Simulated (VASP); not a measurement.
# CsI (Fm-3m) in VASP: single point with LDA

Aim: the single point of CsI with LDA.

Everything below comes from runs of VASP 6.6.1. Logs are shortened: lines on timing, memory, paths and dates and some standing lists are left out, and cuts for length are marked.

## 1. The cell of the first run

It takes space group Fm-3m (No. 225, cubic). The conventional cell has a = 7.810 Å, b = 7.810 Å, c = 7.810 Å, α = 90.00°, β = 90.00°, γ = 90.00°. Within 5.1 Å of Cs (site symmetry m-3m) lie 6 I at 3.91 Å. I (site symmetry m-3m) has 6 Cs at 3.91 Å within 5.1 Å.

## 2. Single point, LDA

INCAR

```
SYSTEM = CsI
PREC     = Accurate       ! precision mode
ENCUT    = 500            ! plane-wave cutoff, eV
EDIFF    = 1E-6           ! SCF threshold, eV
ISMEAR   = 0              ! smearing method
SIGMA    = 0.01           ! smearing width, eV
LREAL    = .FALSE.        ! projectors in reciprocal space
LASPH    = .TRUE.         ! aspherical terms in the spheres
NELM     = 120            ! most SCF steps
ALGO     = Normal         ! electronic algorithm
ISIF     = 2              ! what is computed and relaxed
LWAVE    = .FALSE.        ! write WAVECAR
LCHARG   = .FALSE.        ! write CHGCAR
GGA      = CA             ! functional
NBANDS   = 15             ! bands
GGA_COMPAT= .FALSE.
```

KPOINTS

```
regular mesh
0
G
  6 6 6
  0 0 0
```

POSCAR

```
CsI
1.0
    0.0000000000      3.9050812520      3.9050812520
    3.9050812520      0.0000000000      3.9050812520
    3.9050812520      3.9050812520      0.0000000000
Cs I
1 1
Direct
    0.0000000000      0.0000000000      0.0000000000
    0.5000000000      0.5000000000      0.5000000000
```

Potentials or basis: VASP PAW LDA potentials, release 64 (Cs_sv, I).

The run is started by

```sh
> cat potpaw_LDA.64/Cs_sv/POTCAR potpaw_LDA.64/I/POTCAR > POTCAR
> mpirun -np 1 vasp_std > vasp.out
```

OUTCAR:

```text
SYSTEM = CsI
   PREC = Accurate
   ENCUT = 500
   EDIFF = 1E-6
   ISMEAR = 0
   LREAL = .FALSE.
   LASPH = .TRUE.
   NELM = 120
   ISIF = 2
   GGA = CA

 ion  position               nearest neighbor table
   1  0.000  0.000  0.000-
   2  0.500  0.500  0.500-

  LATTYP: Found a face centered cubic cell.
 ALAT       =     7.8101625040

  Lattice vectors:

 A1 = (   0.0000000000,   3.9050812520,   3.9050812520)
 A2 = (   3.9050812520,   0.0000000000,   3.9050812520)
 A3 = (   3.9050812520,   3.9050812520,   0.0000000000)

Analysis of symmetry for initial positions (statically):
=====================================================================
 Subroutine PRICEL returns:
 Original cell was already a primitive cell.

 Routine SETGRP: Setting up the symmetry group for a
 face centered cubic supercell.

 Subroutine GETGRP returns: Found 48 space group operations
 (whereof 48 operations were pure point group operations)
 out of a pool of 48 trial point group operations.

The static configuration has the point symmetry O_h .

Analysis of symmetry for dynamics (positions and initial velocities):
=====================================================================
 Subroutine PRICEL returns:
 Original cell was already a primitive cell.

 Routine SETGRP: Setting up the symmetry group for a
 face centered cubic supercell.

 Subroutine GETGRP returns: Found 48 space group operations
 (whereof 48 operations were pure point group operations)
 out of a pool of 48 trial point group operations.

The dynamic configuration has the point symmetry O_h .

 Subroutine INISYM returns: Found 48 space group operations
 (whereof 48 operations are pure point group operations),
 and found     1 'primitive' translations

----------------------------------------------------------------------------------------

                                     Primitive cell

  volume of cell :     119.1023

  direct lattice vectors                    reciprocal lattice vectors
     0.000000000  3.905081252  3.905081252    -0.128038309  0.128038309  0.128038309
     3.905081252  0.000000000  3.905081252     0.128038309 -0.128038309  0.128038309
     3.905081252  3.905081252  0.000000000     0.128038309  0.128038309 -0.128038309

  length of vectors
     5.522618869  5.522618869  5.522618869     0.221768856  0.221768856  0.221768856

  position of ions in fractional coordinates (direct lattice)
     0.000000000  0.000000000  0.000000000
     0.500000000  0.500000000  0.500000000

  ion indices of the primitive-cell ions
[... 76 lines left out ...]
   PSTRESS=    0.0 pullay stress
   NELECT =      16.0000    total number of electrons
   NUPDOWN=      -1.0000    fix difference up-down
   EMIN   =  10.00;   EMAX   =-10.00  energy-range for DOS
   EFERMI =   0.00;   METHOD = LEGACY
   ISMEAR =     0;   SIGMA  =   0.01  broadening in eV -4-tet -1-fermi 0-gaus
   EFERMI_NEDOS =   21; number of points for ismear=-14 and -15
   IALGO  =     38    algorithm
   IMIX   =      4    mixing-type and parameters
     AMIX     =   0.40;   BMIX     =  1.00
     AMIX_MAG =   1.60;   BMIX_MAG =  1.00
  volume/ion in A,a.u.               =      59.55       401.87
  Fermi-wavevector in a.u.,A,eV,Ry     =   0.838445  1.584432  9.564767  0.702991
  Thomas-Fermi vector in A             =   1.952501
   LORBIT       =      0    0 simple, 1 ext, 2 COOP (PROOUT), +10 PAW based schemes
   GGA     = CA    functional components
   LHFCALC =     F    Hartree Fock is set to
   AEXX    =    0.0000 exact exchange contribution
   IVDW    =     0    specifies the selected vdW correction
   LEPSILON=     F    determine dielectric tensor
   LRPA    =     F    only Hartree local field effects (RPA)
 non-spin polarized calculation
 Gauss-broadening in eV      SIGMA  =   0.01
  energy-cutoff  :      500.00
  volume of cell :      119.10
 maximum number of plane-waves:      3044
   NGX = 21   NGY = 21   NGZ = 21

 number of electron      15.9999997 magnetization

 Free energy of the ion-electron system (eV)
  ---------------------------------------------------
  ext. energy  EPLUGINS =         0.00000000
  ---------------------------------------------------
  free energy    TOTEN  =        -6.04755291 eV

  energy without entropy =       -6.04755291  energy(sigma->0) =       -6.04755291

 E-fermi :  -0.8052     XC(G=0):  -7.0977

 val. band max:       -0.9322121477   @ k =   0.0000   0.0000   0.0000
 cond. band min:       2.6123598561   @ k =   0.0000   0.0000   0.0000
 fundamental gap:      3.5445720038
 Fermi energy:        -0.8051981189

 k-point     1 :       0.0000    0.0000    0.0000
  band No.  band energies     occupation
      1     -20.8433      2.00000
      2     -11.1849      2.00000
      3      -7.6387      2.00000
      4      -7.6387      2.00000
      5      -7.6387      2.00000
      6      -0.9322      2.00000
      7      -0.9322      2.00000
      8      -0.9322      2.00000
      9       2.6124      0.00000
     10       4.5372      0.00000
     11       4.5372      0.00000
     12       4.5372      0.00000
     13       5.1400      0.00000
     14       5.1400      0.00000
[... 257 lines left out ...]
      2     -11.1687      2.00000
      3      -7.7839      2.00000
      4      -7.7327      2.00000
      5      -7.6443      2.00000
      6      -1.2945      2.00000
      7      -1.2123      2.00000
      8      -1.1103      2.00000
      9       3.8838      0.00000
     10       5.2363      0.00000
     11       5.3211      0.00000
     12       5.9161      0.00000
     13       6.7097      0.00000
     14       7.2826      0.00000
     15       7.9700      0.00000

------------------------ aborting loop because EDIFF is reached ----------------------------------------

  FORCE on cell =-STRESS in cart. coord.  units (eV):
  Direction    XX          YY          ZZ          XY          YZ          ZX
  --------------------------------------------------------------------------------------
  -------------------------------------------------------------------------------------
  Total       -0.9312381     -0.9312381     -0.9312381      0.0000000      0.0000000     -0.0000000
  in kB      -12.5271165    -12.5271165    -12.5271165      0.0000000      0.0000000     -0.0000000
  external PRESSURE =     -12.5271165 kB  Pullay stress =       0.0000000 kB

 VOLUME and BASIS-vectors are now :
 -----------------------------------------------------------------------------
  energy-cutoff  :      500.00
  volume of cell :      119.10
      direct lattice vectors                 reciprocal lattice vectors
     0.000000000  3.905081252  3.905081252    -0.128038309  0.128038309  0.128038309
     3.905081252  0.000000000  3.905081252     0.128038309 -0.128038309  0.128038309
     3.905081252  3.905081252  0.000000000     0.128038309  0.128038309 -0.128038309

 POSITION                                       TOTAL-FORCE (eV/Angst)
 -----------------------------------------------------------------------------------
      0.00000      0.00000      0.00000        -0.000000     -0.000000      0.000000
      3.90508      3.90508      3.90508         0.000000      0.000000     -0.000000
 -----------------------------------------------------------------------------------
    total drift:                                0.000000     -0.000000     -0.000000

  FREE ENERGIE OF THE ION-ELECTRON SYSTEM (eV)
  ---------------------------------------------------
  free  energy   TOTEN  =        -6.0475529074 eV

  energy  without entropy=       -6.0475529074  energy(sigma->0) =       -6.04755291
```

OSZICAR:

```text
N       E                     dE             d eps       ncg     rms          rms(c)
DAV:   1     0.831501271705E+02    0.83150E+02   -0.55153E+03   480   0.820E+02
DAV:   2     0.116878606682E+01   -0.81981E+02   -0.74257E+02   713   0.130E+02
DAV:   3    -0.609938257905E+01   -0.72682E+01   -0.72369E+01   620   0.446E+01
DAV:   4    -0.621459785293E+01   -0.11522E+00   -0.11520E+00   589   0.681E+00
DAV:   5    -0.621604843049E+01   -0.14506E-02   -0.14505E-02   678   0.792E-01    0.155E+00
DAV:   6    -0.607263959156E+01    0.14341E+00   -0.14193E-01   543   0.153E+00    0.111E+00
DAV:   7    -0.604529219427E+01    0.27347E-01   -0.86384E-02   599   0.120E+00    0.550E-01
DAV:   8    -0.604728752478E+01   -0.19953E-02   -0.66374E-03   501   0.396E-01    0.746E-02
DAV:   9    -0.604751473412E+01   -0.22721E-03   -0.57197E-04   620   0.121E-01    0.682E-02
DAV:  10    -0.604755795066E+01   -0.43217E-04   -0.88772E-05   501   0.417E-02    0.180E-02
DAV:  11    -0.604755284801E+01    0.51027E-05   -0.45534E-05   578   0.294E-02    0.556E-03
DAV:  12    -0.604755290737E+01   -0.59358E-07   -0.39070E-06   543   0.103E-02
   1 F= -.60475529E+01 E0= -.60475529E+01  d E =-.677815E-74
```

It took 12 s on 1 thread of Intel Xeon 6975P-C (Granite Rapids), shared host; peak memory 0.2 GiB.

What came out:

* Free energy: -6.0476 eV
* Pressure: -1.3 GPa
* Band gap on the k mesh: 3.54 eV

Caveat: spin-orbit coupling is left out, which moves the levels of the heavy elements.
